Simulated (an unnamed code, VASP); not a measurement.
One calculation of As, two programs

INCAR

```
SYSTEM = As
PREC = Accurate
ENCUT = 500
EDIFF = 1E-6
ISMEAR = 0
SIGMA = 1.0
LREAL = .False.
LASPH = .True.
NELM = 120
ALGO = Normal
ISIF = 2
LWAVE = .False.
LCHARG = .False.
GGA = CA
NBANDS = 12
GGA_COMPAT = .False.
```

Contents of KPOINTS:

```
regular mesh
0
Gamma
  10 10 10
  0 0 0
```

Contents of POSCAR:

```
As
1.0
    1.8799878575      1.0854114956      3.3276505507
   -1.8799878575      1.0854114956      3.3276505507
    0.0000000000     -2.1708229912      3.3276505507
As
2
Direct
    0.7695128170      0.7695128170      0.7695128170
    0.2304871830      0.2304871830      0.2304871830
```

Input for the unnamed code:

```yaml
crystal:
  lattice:
    - [1.8799878575, 1.0854114956, 3.3276505507]
    - [-1.8799878575, 1.0854114956, 3.3276505507]
    - [0.0, -2.1708229912, 3.3276505507]
  atoms:
    - { symbol: As, position: [0.769512817, 0.769512817, 0.769512817] }
    - { symbol: As, position: [0.230487183, 0.230487183, 0.230487183] }
hamiltonian:
  xc: lda
  pseudopotentials:
    kind: paw
    paw:
      As: "pseudopotentials/As.paw"
basis:
  ecutwfc: 420
  fft_grid_basis: typed
kpoints:
  mp_grid: { grid: [10, 10, 10], shift: [0, 0, 0] }
magnetization:
  spin_polarized: false
scf:
  occupations: { method: gaussian, width: 1.0 }
  lower_state_search: "off"
output:
  stress: true
```

Alike in both runs: task single point; functional LDA; k mesh 10 × 10 × 10; occupations gaussian, width 1 eV; no spin polarisation.

|  | VASP | unnamed code |
| --- | --- | --- |
| version | VASP 6.6.1 | unnamed code |
| potentials or method | VASP PAW LDA potentials, release 64 (As), cutoff 500 eV | plane waves (420 eV) with PAW, scalar-relativistic |
| valence electrons in the cell | 10 | 30 |

```tsv
	VASP	unnamed code	unnamed code less VASP
pressure (GPa)	0.7	0.3	-0.44
traceless stress, the component that is largest in VASP (GPa)	0.22	0.32	+0.103
```

LDA's correlation is that of Perdew and Zunger in VASP and of Perdew and Wang (1992) in the unnamed code. VASP's potentials hold 10 valence electrons a cell and the unnamed code's 30, so a difference there can come from the potentials and not from the codes.

Time and hardware:

|  | unnamed code | VASP |
| --- | --- | --- |
| wall time | 2.1 s | not given |
| run on | 2 threads | 1 core |
| processor | Arm Neoverse V1 | Intel Xeon 8259CL |
| launch command | `dft run input.yaml --threads 2 --pin off --max-ram 5120MiB --backend cpu --events-out ev --progress --plain --runs-dir out` | `mpirun -np 1 vasp_std > vasp.out` |

Each run was timed once on a host shared with other jobs, which can slow it. A run may also have computed things that aren't shown. The unnamed code was a development build.
